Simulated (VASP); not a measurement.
# Ge2Rh (P6/mmm) in VASP: notebook

Ge2Rh is run at these levels: PBE; tasks: single point, relaxation of cell and atoms.

All numbers are computed with VASP 6.6.1; they aren't measurements. Logs are shortened: lines on timing, memory, paths and dates and some standing lists are left out, and cuts for length are marked.

## 1. The cell of the first run

It takes space group P6/mmm (No. 191, hexagonal). The conventional cell has a = 4.499 Å, b = 4.499 Å, c = 2.821 Å, α = 90.00°, β = 90.00°, γ = 120.00°. Ge (site symmetry -6m2) has 5 Ge at 2.60 to 2.82 Å and 6 Rh at 2.96 Å within 3.4 Å. Rh (site symmetry 6/mmm) has 2 Rh at 2.82 Å and 12 Ge at 2.96 Å within 3.7 Å.

## 2. Single point, PBE

INCAR reads:

```
SYSTEM = Ge2Rh
PREC = Accurate ; ENCUT = 500
EDIFF = 1E-6 ; ISMEAR = 0
SIGMA = 0.1 ; LREAL = .False.
LASPH = .True. ; NELM = 120
ALGO = Normal ; ISIF = 2
LWAVE = .False. ; LCHARG = .False.
GGA = PE ; NBANDS = 28
GGA_COMPAT = .False.
```

KPOINTS reads:

```
regular mesh
0
Gamma
  6 6 6
  0 0 0
```

POSCAR reads:

```
Ge2Rh
1.0
    4.4994105111      0.0000000000      0.0000000000
   -2.2497052555      3.8966038046      0.0000000000
    0.0000000000      0.0000000000      2.8211211223
Ge Rh
2 1
Direct
    0.3333333333      0.6666666667      0.5000000000
    0.6666666667      0.3333333333      0.5000000000
    0.0000000000      0.0000000000      0.0000000000
```

Potentials or basis: VASP PAW PBE potentials, release 64 (Ge_d, Rh_pv).

Command:

```
> cat potpaw_PBE.64/Ge_d/POTCAR potpaw_PBE.64/Rh_pv/POTCAR > POTCAR
> mpirun -np 1 vasp_std > vasp.out
```

OUTCAR:

```text
SYSTEM = Ge2Rh
   PREC = Accurate
   ENCUT = 500
   EDIFF = 1E-6
   ISMEAR = 0
   LREAL = .False.
   LASPH = .True.
   NELM = 120
   ISIF = 2
   GGA = PE

 ion  position               nearest neighbor table
   1  0.333  0.667  0.500-   2 2.60   2 2.60   2 2.60   3 2.96   3 2.96   3 2.96   3 2.96   3 2.96
                             3 2.96
   2  0.667  0.333  0.500-   1 2.60   1 2.60   1 2.60   3 2.96   3 2.96   3 2.96   3 2.96   3 2.96
                             3 2.96
   3  0.000  0.000  0.000-   1 2.96   2 2.96   1 2.96   2 2.96   1 2.96   1 2.96   2 2.96   2 2.96
                             2 2.96   2 2.96   1 2.96   1 2.96

  LATTYP: Found a hexagonal cell.
 ALAT       =     4.4994105111
 C/A-ratio  =     0.6269979401

  Lattice vectors:

 A1 = (   4.4994105111,   0.0000000000,   0.0000000000)
 A2 = (  -2.2497052555,   3.8966038046,   0.0000000000)
 A3 = (   0.0000000000,   0.0000000000,   2.8211211223)

Analysis of symmetry for initial positions (statically):
=====================================================================
 Subroutine PRICEL returns:
 Original cell was already a primitive cell.

 Routine SETGRP: Setting up the symmetry group for a
 hexagonal supercell.

 Subroutine GETGRP returns: Found 24 space group operations
 (whereof 24 operations were pure point group operations)
 out of a pool of 24 trial point group operations.

The static configuration has the point symmetry D_6h.

Analysis of symmetry for dynamics (positions and initial velocities):
=====================================================================
 Subroutine PRICEL returns:
 Original cell was already a primitive cell.

 Routine SETGRP: Setting up the symmetry group for a
 hexagonal supercell.

 Subroutine GETGRP returns: Found 24 space group operations
 (whereof 24 operations were pure point group operations)
 out of a pool of 24 trial point group operations.

The dynamic configuration has the point symmetry D_6h.

 Subroutine INISYM returns: Found 24 space group operations
 (whereof 24 operations are pure point group operations),
 and found     1 'primitive' translations

----------------------------------------------------------------------------------------

                                     Primitive cell

  volume of cell :      49.4611
[... 86 lines left out ...]
   LNONCOLLINEAR =      F non collinear calculations
   LSORBIT =      F    spin-orbit coupling
   LASPH  =      T    aspherical Exc in radial PAW
   ENCUT  =  500.0 eV  36.75 Ry    6.06 a.u.   8.20  8.20  5.14*2*pi/ulx,y,z
   NELM   =    120;   NELMIN=  2; NELMDL= -5     # of ELM steps
   EDIFF  = 0.1E-05   stopping-criterion for ELM
   LREAL  =      F    real-space projection
   EDIFFG = 0.1E-04   stopping-criterion for IOM
   NSW    =      0    number of steps for IOM
   IBRION =     -1    ionic relax: 0-MD 1-quasi-New 2-CG
   NFREE  =      0    steps in history (QN), initial steepest desc. (CG)
   ISIF   =      2    stress and relaxation
   ISYM   =      2    0-nonsym 1-usesym 2-fastsym
   POTIM  = 0.5000    time-step for ionic-motion
   TEBEG  =    0.0;   TEEND  =   0.0 temperature during run
   PSTRESS=    0.0 pullay stress
   NELECT =      43.0000    total number of electrons
   NUPDOWN=      -1.0000    fix difference up-down
   EMIN   =  10.00;   EMAX   =-10.00  energy-range for DOS
   EFERMI =   0.00;   METHOD = LEGACY
   ISMEAR =     0;   SIGMA  =   0.10  broadening in eV -4-tet -1-fermi 0-gaus
   EFERMI_NEDOS =   21; number of points for ismear=-14 and -15
   IALGO  =     38    algorithm
   IMIX   =      4    mixing-type and parameters
     AMIX     =   0.40;   BMIX     =  1.00
     AMIX_MAG =   1.60;   BMIX_MAG =  1.00
  volume/ion in A,a.u.               =      16.49       111.26
  Fermi-wavevector in a.u.,A,eV,Ry     =   1.562463  2.952627 33.215782  2.441291
  Thomas-Fermi vector in A             =   2.665378
   LORBIT       =      0    0 simple, 1 ext, 2 COOP (PROOUT), +10 PAW based schemes
   GGA     = PE    functional components
   LHFCALC =     F    Hartree Fock is set to
   AEXX    =    0.0000 exact exchange contribution
   IVDW    =     0    specifies the selected vdW correction
   LEPSILON=     F    determine dielectric tensor
   LRPA    =     F    only Hartree local field effects (RPA)
 non-spin polarized calculation
 Gauss-broadening in eV      SIGMA  =   0.10
  energy-cutoff  :      500.00
  volume of cell :       49.46
 maximum number of plane-waves:      1278
 NGX is ok and might be reduce to    36

 number of electron      43.0000004 magnetization

 Free energy of the ion-electron system (eV)
  ---------------------------------------------------
  ext. energy  EPLUGINS =         0.00000000
  ---------------------------------------------------
  free energy    TOTEN  =       -15.51042822 eV

  energy without entropy =      -15.49158738  energy(sigma->0) =      -15.50100780

 E-fermi :   8.6296     XC(G=0): -12.2592

 val. band max:        8.5388985710   @ k =   0.1667  -0.0000   0.3333
 cond. band min:       8.6334510686   @ k =   0.0000   0.0000   0.3333
 fundamental gap:      0.0945524976
 Fermi energy:         8.6296382788

 k-point     1 :       0.0000    0.0000    0.0000
  band No.  band energies     occupation
      1     -37.3022      2.00000
      2     -37.3022      2.00000
      3     -37.0647      2.00000
      4     -16.4200      2.00000
      5     -16.3191      2.00000
      6     -16.3191      2.00000
[... 733 lines left out ...]
     27      13.6738      0.00000
     28      15.5604      0.00000

 [... further k-points ...]

------------------------ aborting loop because EDIFF is reached ----------------------------------------

  FORCE on cell =-STRESS in cart. coord.  units (eV):
  Direction    XX          YY          ZZ          XY          YZ          ZX
  --------------------------------------------------------------------------------------
  -------------------------------------------------------------------------------------
  Total       -0.0696737     -0.0696737      0.0236642     -0.0000000      0.0000000     -0.0000000
  in kB       -2.2569200     -2.2569200      0.7665477     -0.0000000      0.0000000     -0.0000000
  external PRESSURE =      -1.2490974 kB  Pullay stress =       0.0000000 kB

 VOLUME and BASIS-vectors are now :
 -----------------------------------------------------------------------------
  energy-cutoff  :      500.00
  volume of cell :       49.46
      direct lattice vectors                 reciprocal lattice vectors
     4.499410511  0.000000000  0.000000000     0.222251337  0.128316869  0.000000000
    -2.249705255  3.896603805  0.000000000     0.000000000  0.256633738  0.000000000
     0.000000000  0.000000000  2.821121122     0.000000000  0.000000000  0.354469006

 POSITION                                       TOTAL-FORCE (eV/Angst)
 -----------------------------------------------------------------------------------
     -0.00000      2.59774      1.41056         0.000000     -0.000000     -0.000000
      2.24971      1.29887      1.41056        -0.000000      0.000000      0.000000
      0.00000      0.00000      0.00000         0.000000      0.000000      0.000000
 -----------------------------------------------------------------------------------
    total drift:                                0.000000      0.000000     -0.000000

  FREE ENERGIE OF THE ION-ELECTRON SYSTEM (eV)
  ---------------------------------------------------
  free  energy   TOTEN  =       -15.5104282170 eV

  energy  without entropy=      -15.4915873840  energy(sigma->0) =      -15.50100780
```

OSZICAR:

```text
N       E                     dE             d eps       ncg     rms          rms(c)
DAV:   1     0.380275338327E+03    0.38028E+03   -0.22034E+04  2048   0.398E+03
DAV:   2     0.312077984186E+02   -0.34907E+03   -0.33988E+03  1584   0.719E+02
DAV:   3    -0.139939307179E+02   -0.45202E+02   -0.44173E+02  1724   0.177E+02
DAV:   4    -0.156695851795E+02   -0.16757E+01   -0.16480E+01  1772   0.366E+01
DAV:   5    -0.157079148780E+02   -0.38330E-01   -0.38320E-01  1844   0.585E+00    0.602E+00
DAV:   6    -0.156392173870E+02    0.68697E-01   -0.18412E+00  1712   0.733E+00    0.359E+00
DAV:   7    -0.155332434811E+02    0.10597E+00   -0.83391E-01  1764   0.475E+00    0.232E+00
DAV:   8    -0.155111103655E+02    0.22133E-01   -0.96427E-02  1820   0.206E+00    0.353E-01
DAV:   9    -0.155104767359E+02    0.63363E-03   -0.55072E-03  2028   0.921E-01    0.112E-01
DAV:  10    -0.155104213850E+02    0.55351E-04   -0.70813E-04  1708   0.182E-01    0.324E-02
DAV:  11    -0.155104279026E+02   -0.65175E-05   -0.39266E-05  2212   0.601E-02    0.894E-03
DAV:  12    -0.155104282170E+02   -0.31442E-06   -0.16039E-06  1256   0.106E-02
   1 F= -.15510428E+02 E0= -.15501008E+02  d E =-.188408E-01
```

Wall time 25 s (1 thread of Intel Xeon (Emerald Rapids), shared host); peak memory 0.19 GiB.

Results:

| Quantity | Value |
| --- | --- |
| Free energy | -15.5104 eV |
| Pressure | -0.1 GPa |
| Band gap on the k mesh | zero (an odd number of electrons rules out a gap without spin polarisation) |

Levels at points of the mesh, in eV from the Fermi level:
| k point | band 19 | band 20 | band 21 | band 22 | band 23 | band 24 |
| --- | --- | --- | --- | --- | --- | --- |
| (0.00, 0.00, 0.00) | -0.72 | -0.72 | -0.19 | -0.19 | 0.95 | 0.95 |
| (0.50, 0.00, 0.00) | -2.36 | -0.94 | -0.74 | -0.28 | 4.26 | 6.21 |
| (0.00, 0.00, 0.50) | -2.10 | -1.69 | -0.89 | -0.89 | -0.17 | 0.91 |
| (0.50, 0.00, 0.50) | -1.61 | -1.25 | -1.11 | 0.21 | 1.02 | 1.04 |

Caveat: the k points lie up to 0.37 Å⁻¹ apart, too coarse for converged energies and pressures of a metal; an odd number of electrons without spin polarisation forces a metal; a magnetic or distorted state may lie lower.

(Part 1 of 2 ends here.)

The gap in the log of VASP goes by the Fermi energy; the results here count the filled bands.